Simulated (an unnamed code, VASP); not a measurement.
MnCu: VASP beside the unnamed code

```
Mn Cu
1.0
    -1.88524   -1.88524   -3.69301
    -1.88524   -3.69301   -1.88524
    -3.69301   -1.88524   -1.88524
Mn Cu
1 1
Cartesian
  0.0000 0.0000 0.0000
  -3.7317 -3.7317 -3.7317
```

Alike in both runs: task single point; functional PBE; k mesh 18 × 18 × 18; occupations gaussian, width 0.1 eV; no spin polarisation.

```csv
,VASP,unnamed code
version,VASP 6.6.1,unnamed code
potentials or method,"VASP PAW PBE potentials, release 64 (Mn_pv, Cu)","scalar-relativistic, plane waves, PAW"
plane-wave cutoff (eV),520,420
valence electrons in the cell,24,34
```

```tsv
	VASP	unnamed code	unnamed code less VASP
gap on the k mesh at the Fermi level (eV)	none	none	-
pressure (GPa)	-12.7	-13.1	-0.39
```

A gap of «none» marks a metal or a gap that the smearing closes. With one functional, cell and mesh, what is left measures potentials, basis and numerics. VASP's potentials hold 24 valence electrons a cell and the unnamed code's 34, so a difference there can come from the potentials and not from the codes.

How long it took:

- unnamed code: 14 s of wall time on 1 thread of an Arm Neoverse V2, started by `dft run input.yaml --threads 1 --pin off --max-ram 2560MiB --backend cpu --events-out ev --progress --plain --runs-dir out`.

Each run was timed once on a shared host, so it is rough. A time includes anything else that the run computed. The unnamed code was a development build. These times show the scale of the cost.
